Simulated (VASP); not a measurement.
# Cr (Im-3m) in VASP: a series of runs

Runs on Cr. Level: PBE+D3(BJ). Tasks: single point, relaxation of cell and atoms.

Program: VASP 6.6.1. These are calculated values, not measurements. Logs are shortened: lines on timing, memory, paths and dates and some standing lists are left out, and cuts for length are marked.

## Step 1: The cell of the first run

The structure is cubic, space group Im-3m (No. 229). Conventional cell: a = 2.822 Å, b = 2.822 Å, c = 2.822 Å, α = 90.00°, β = 90.00°, γ = 90.00°. Within 3.2 Å of Cr (site symmetry m-3m) lie 14 Cr at 2.44 to 2.82 Å.

## Step 2: Single point, PBE+D3(BJ)

The input, INCAR:

```
ALGO     = Normal         # electronic algorithm
EDIFF    = 1E-6           # SCF threshold, eV
ENCUT    = 520            # plane-wave cutoff, eV
GGA      = PE             # functional
ISIF     = 2              # what is computed and relaxed
ISMEAR   = 0              # smearing method
IVDW     = 12             # dispersion correction
LASPH    = T              # aspherical terms in the spheres
LCHARG   = F              # write CHGCAR
LREAL    = F              # projectors in reciprocal space
LWAVE    = F              # write WAVECAR
NBANDS   = 12             # bands
NELM     = 80             # most SCF steps
PREC     = Accurate       # precision mode
SIGMA    = 0.1            # smearing width, eV
```

The input, KPOINTS:

```
k-points
0
Gamma
  20 20 20
```

The input, POSCAR:

```
Cr
1.0
   -1.4108827211      1.4108827211      1.4108827211
    1.4108827211     -1.4108827211      1.4108827211
    1.4108827211      1.4108827211     -1.4108827211
Cr
1
Direct
    0.0000000000      0.0000000000      0.0000000000
```

Potentials or basis: VASP PAW PBE potentials, release 64 (Cr_pv).

Launch:

```
cat potpaw_PBE.64/Cr_pv/POTCAR > POTCAR
mpirun -np 1 vasp_std > vasp.out
```

OUTCAR:

```text
EDIFF = 1E-6
   ENCUT = 520
   GGA = PE
   ISIF = 2
   ISMEAR = 0
   IVDW = 12
   LASPH = T
   LREAL = F
   NELM = 80
   PREC = Accurate
 IVDW          = 12

 ion  position               nearest neighbor table
   1  0.000  0.000  0.000-

  LATTYP: Found a body centered cubic cell.
 ALAT       =     2.8217654422

  Lattice vectors:

 A1 = (  -1.4108827211,   1.4108827211,   1.4108827211)
 A2 = (   1.4108827211,  -1.4108827211,   1.4108827211)
 A3 = (   1.4108827211,   1.4108827211,  -1.4108827211)

Analysis of symmetry for initial positions (statically):
=====================================================================
 Subroutine PRICEL returns:
 Original cell was already a primitive cell.

 Routine SETGRP: Setting up the symmetry group for a
 body centered cubic supercell.

 Subroutine GETGRP returns: Found 48 space group operations
 (whereof 48 operations were pure point group operations)
 out of a pool of 48 trial point group operations.

The static configuration has the point symmetry O_h .

Analysis of symmetry for dynamics (positions and initial velocities):
=====================================================================
 Subroutine PRICEL returns:
 Original cell was already a primitive cell.

 Routine SETGRP: Setting up the symmetry group for a
 body centered cubic supercell.

 Subroutine GETGRP returns: Found 48 space group operations
 (whereof 48 operations were pure point group operations)
 out of a pool of 48 trial point group operations.

The dynamic configuration has the point symmetry O_h .

 Subroutine INISYM returns: Found 48 space group operations
 (whereof 48 operations are pure point group operations),
 and found     1 'primitive' translations

----------------------------------------------------------------------------------------

                                     Primitive cell

  volume of cell :      11.2340

  direct lattice vectors                    reciprocal lattice vectors
    -1.410882721  1.410882721  1.410882721     0.000000000  0.354388067  0.354388067
     1.410882721 -1.410882721  1.410882721     0.354388067  0.000000000  0.354388067
     1.410882721  1.410882721 -1.410882721     0.354388067  0.354388067  0.000000000

  length of vectors
     2.443720556  2.443720556  2.443720556     0.501180410  0.501180410  0.501180410

  position of ions in fractional coordinates (direct lattice)
     0.000000000  0.000000000  0.000000000

  ion indices of the primitive-cell ions
   primitive index   ion index
                 1           1

----------------------------------------------------------------------------------------

 KPOINTS: k-points

Automatic generation of k-mesh.
 Grid dimensions read from file:
 generate k-points for:   20   20   20

 Generating k-lattice:

  Cartesian coordinates                     Fractional coordinates (reciprocal lattice)
     0.000000000  0.017719403  0.017719403     0.050000000  0.000000000  0.000000000
     0.017719403  0.000000000  0.017719403     0.000000000  0.050000000  0.000000000
     0.017719403  0.017719403  0.000000000     0.000000000  0.000000000  0.050000000

  Length of vectors
     0.025059021  0.025059021  0.025059021

  Shift w.r.t. Gamma in fractional coordinates (k-lattice)
     0.000000000  0.000000000  0.000000000

 Subroutine IBZKPT returns following result:
 ===========================================

 Found    256 irreducible k-points:

 Following reciprocal coordinates:
            Coordinates               Weight
  0.000000  0.000000  0.000000      1.000000
  0.050000  0.000000  0.000000     12.000000
  0.100000  0.000000  0.000000     12.000000
  0.150000  0.000000  0.000000     12.000000
  0.200000  0.000000  0.000000     12.000000
  0.250000  0.000000  0.000000     12.000000
[... 16 lines left out ...]
  0.200000  0.100000 -0.000000     48.000000
  0.250000  0.100000  0.000000     48.000000
 [... further k-points ...]
   k-points           NKPTS =    256   k-points in BZ     NKDIM =    256   number of bands    NBANDS=     12
   number of dos      NEDOS =    301   number of ions     NIONS =      1
   total plane-waves  NPLWV =   5832
   dimension x,y,z NGX =    18 NGY =   18 NGZ =   18
   dimension x,y,z NGXF=    36 NGYF=   36 NGZF=   36
   ions per type =               1
   NGX,Y,Z   is equivalent  to a cutoff of  12.25, 12.25, 12.25 a.u.
   NGXF,Y,Z  is equivalent  to a cutoff of  24.49, 24.49, 24.49 a.u.
 SYSTEM =  unknown system
   PREC   = accura    normal or accurate (medium, high low for compatibility)
   ISTART =      0    job   : 0-new  1-cont  2-samecut
   ICHARG =      2    charge: 1-file 2-atom 10-const
   ISPIN  =      1    spin polarized calculation?
   LNONCOLLINEAR =      F non collinear calculations
   LSORBIT =      F    spin-orbit coupling
   LASPH  =      T    aspherical Exc in radial PAW
   ENCUT  =  520.0 eV  38.22 Ry    6.18 a.u.   4.54  4.54  4.54*2*pi/ulx,y,z
   NELM   =     80;   NELMIN=  2; NELMDL= -5     # of ELM steps
   EDIFF  = 0.1E-05   stopping-criterion for ELM
   LREAL  =      F    real-space projection
   EDIFFG = 0.1E-04   stopping-criterion for IOM
   NSW    =      0    number of steps for IOM
   IBRION =     -1    ionic relax: 0-MD 1-quasi-New 2-CG
   NFREE  =      0    steps in history (QN), initial steepest desc. (CG)
   ISIF   =      2    stress and relaxation
   ISYM   =      2    0-nonsym 1-usesym 2-fastsym
   POTIM  = 0.5000    time-step for ionic-motion
   TEBEG  =    0.0;   TEEND  =   0.0 temperature during run
   PSTRESS=    0.0 pullay stress
   NELECT =      12.0000    total number of electrons
   NUPDOWN=      -1.0000    fix difference up-down
   EMIN   =  10.00;   EMAX   =-10.00  energy-range for DOS
   EFERMI =   0.00;   METHOD = LEGACY
   ISMEAR =     0;   SIGMA  =   0.10  broadening in eV -4-tet -1-fermi 0-gaus
   EFERMI_NEDOS =   21; number of points for ismear=-14 and -15
   IALGO  =     38    algorithm
   IMIX   =      4    mixing-type and parameters
     AMIX     =   0.40;   BMIX     =  1.00
     AMIX_MAG =   1.60;   BMIX_MAG =  1.00
  volume/ion in A,a.u.               =      11.23        75.81
  Fermi-wavevector in a.u.,A,eV,Ry     =   1.673495  3.162446 38.104264  2.800584
  Thomas-Fermi vector in A             =   2.758456
   LORBIT       =      0    0 simple, 1 ext, 2 COOP (PROOUT), +10 PAW based schemes
   GGA     = PE    functional components
   LHFCALC =     F    Hartree Fock is set to
   AEXX    =    0.0000 exact exchange contribution
   IVDW    =    12    specifies the selected vdW correction
   LEPSILON=     F    determine dielectric tensor
   LRPA    =     F    only Hartree local field effects (RPA)
 non-spin polarized calculation
 Gauss-broadening in eV      SIGMA  =   0.10
  energy-cutoff  :      520.00
  volume of cell :       11.23
 maximum number of plane-waves:       321
   NGX =  9   NGY =  9   NGZ =  9

 number of electron      12.0000010 magnetization

 Free energy of the ion-electron system (eV)
  ---------------------------------------------------
  ext. energy  EPLUGINS =         0.00000000
  ---------------------------------------------------
  free energy    TOTEN  =        -9.51239417 eV

  energy without entropy =       -9.50908826  energy(sigma->0) =       -9.51074121

 E-fermi :  11.3943     XC(G=0): -13.8361

 val. band max:       11.3908500729   @ k =  -0.1500   0.2000   0.1000
 cond. band min:      11.4111088658   @ k =   0.1500   0.0500   0.0000
 fundamental gap:      0.0202587928
 Fermi energy:        11.3943111394

 k-point     1 :       0.0000    0.0000    0.0000
  band No.  band energies     occupation
      1     -31.3126      2.00000
      2     -31.3126      2.00000
      3     -31.3126      2.00000
      4       3.4188      2.00000
      5      10.4276      2.00000
      6      10.4276      2.00000
      7      10.4276      2.00000
      8      12.5564      0.00000
      9      12.5564      0.00000
     10      18.4998      0.00000
     11      33.8943      0.00000
     12      33.8943      0.00000

 k-point     2 :       0.0500    0.0000    0.0000
  band No.  band energies     occupation
      1     -31.3383      2.00000
      2     -31.3204      2.00000
      3     -31.3128      2.00000
      4       3.5318      2.00000
      5      10.3829      2.00000
      6      10.4207      2.00000
      7      10.5050      2.00000
      8      12.5050      0.00000
      9      12.5594      0.00000
     10      18.4997      0.00000
     11      33.6484      0.00000
     12      33.8698      0.00000

 k-point     3 :       0.1000    0.0000    0.0000
  band No.  band energies     occupation
      1     -31.4125      2.00000
      2     -31.3430      2.00000
      3     -31.3133      2.00000
      4       3.8629      2.00000
      5      10.2551      2.00000
      6      10.3894      2.00000
      7      10.7333      2.00000
      8      12.3787      0.00000
      9      12.5697      0.00000
     10      18.4997      0.00000
     11      32.9345      0.00000
     12      33.7262      0.00000

 k-point     4 :       0.1500    0.0000    0.0000
  band No.  band energies     occupation
      1     -31.5269      2.00000
      2     -31.3781      2.00000
      3     -31.3140      2.00000
      4       4.3861      2.00000
      5      10.0612      2.00000
      6      10.3114      2.00000
      7      11.0998      1.99997
      8      12.2484      0.00000
      9      12.5902      0.00000
     10      18.4996      0.00000
     11      31.7971      0.00000
     12      33.3103      0.00000

 k-point     5 :       0.2000    0.0000    0.0000
  band No.  band energies     occupation
      1     -31.6692      2.00000
      2     -31.4221      2.00000
      3     -31.3150      2.00000
      4       5.0499      2.00000
      5       9.8251      2.00000
      6      10.1898      2.00000
      7      11.5831      0.00757
      8      12.1865      0.00000
      9      12.6241      0.00000
     10      18.4994      0.00000
     11      30.3006      0.00000
     12      32.5714      0.00000
[... 228 lines left out ...]
      1     -31.5885      2.00000
      2     -31.3775      2.00000
      3     -31.3369      2.00000
      4       4.6888      2.00000
      5      10.0375      2.00000
      6      10.1267      2.00000
      7      11.3720      1.24732
      8      12.1351      0.00000
      9      12.6577      0.00000
     10      18.4995      0.00000
     11      31.4753      0.00000
     12      32.6143      0.00000

 k-point    22 :       0.1500    0.1000    0.0000
  band No.  band energies     occupation
      1     -31.7161      2.00000
      2     -31.4201      2.00000
      3     -31.3444      2.00000
      4       5.3357      2.00000
      5       9.8257      2.00000
      6       9.9610      2.00000
      7      11.8855      0.00000
      8      12.0586      0.00000
      9      12.7312      0.00000
     10      18.4993      0.00000
     11      30.2437      0.00000
     12      31.6469      0.00000

 k-point    23 :       0.2000    0.1000   -0.0000
  band No.  band energies     occupation
      1     -31.8534      2.00000
      2     -31.4737      2.00000
      3     -31.3482      2.00000
      4       6.0367      2.00000
      5       9.5748      2.00000
      6       9.8457      2.00000
      7      12.0685      0.00000
      8      12.4900      0.00000
      9      12.8179      0.00000
     10      18.4991      0.00000
     11      28.6263      0.00000
     12      30.7109      0.00000

 k-point    24 :       0.2500    0.1000    0.0000
  band No.  band energies     occupation
      1     -31.9877      2.00000
      2     -31.5294      2.00000
      3     -31.3508      2.00000
      4       6.6417      2.00000
      5       9.3368      2.00000
      6       9.8954      2.00000
      7      12.1666      0.00000
      8      12.8502      0.00000
      9      13.2038      0.00000
     10      18.4987      0.00000
     11      26.8085      0.00000
     12      29.8623      0.00000

 [... further k-points ...]

------------------------ aborting loop because EDIFF is reached ----------------------------------------

 Edisp (eV)   -0.50965

 E8    (eV) :    -0.2268

  FORCE on cell =-STRESS in cart. coord.  units (eV):
  Direction    XX          YY          ZZ          XY          YZ          ZX
  --------------------------------------------------------------------------------------
  -------------------------------------------------------------------------------------
  Total      -0.03794    -0.03794    -0.03794     0.00000     0.00000     0.00000
  in kB      -5.41139    -5.41139    -5.41139     0.00000     0.00000     0.00000
  external pressure =       -5.41 kB  Pullay stress =        0.00 kB

 VOLUME and BASIS-vectors are now :
 -----------------------------------------------------------------------------
  energy-cutoff  :      520.00
  volume of cell :       11.23
      direct lattice vectors                 reciprocal lattice vectors
    -1.410882721  1.410882721  1.410882721     0.000000000  0.354388067  0.354388067
     1.410882721 -1.410882721  1.410882721     0.354388067  0.000000000  0.354388067
     1.410882721  1.410882721 -1.410882721     0.354388067  0.354388067  0.000000000

 POSITION                                       TOTAL-FORCE (eV/Angst)
 -----------------------------------------------------------------------------------
      0.00000      0.00000      0.00000         0.000000     -0.000000     -0.000000
 -----------------------------------------------------------------------------------
    total drift:                                0.000000      0.000000      0.000000

  FREE ENERGIE OF THE ION-ELECTRON SYSTEM (eV)
  ---------------------------------------------------
  free  energy   TOTEN  =       -10.0220476674 eV

  energy  without entropy=      -10.0187417577  energy(sigma->0) =      -10.02039471
```

Run time: 16 s. Hardware: 1 thread of Intel Xeon Platinum 8375C at 2.90GHz (Ice Lake), shared host; peak memory 0.15 GiB.

What came out:

- Free energy: -10.0220 eV
- Pressure: -0.5 GPa
- Band gap on the k mesh: zero (band 6 reaches 13.92 eV, above the bottom of band 7 at 10.43 eV)
- Dispersion energy per atom: -0.510 eV

Levels at points of the mesh, in eV from the Fermi level:
```tsv
k point	band 4	band 5	band 6	band 7	band 8	band 9
(0.00, 0.00, 0.00)	-7.98	-0.97	-0.97	-0.97	1.16	1.16
(0.50, 0.00, 0.00)	-4.59	-2.57	1.17	1.17	1.52	2.93
(0.50, 0.50, 0.50)	-4.51	-4.51	2.52	2.52	2.52	7.10
```

Caveat: the run has no spin polarisation; pairwise dispersion overbinds metals, which lowers pressure and volume.

[end of part 1 of 2]
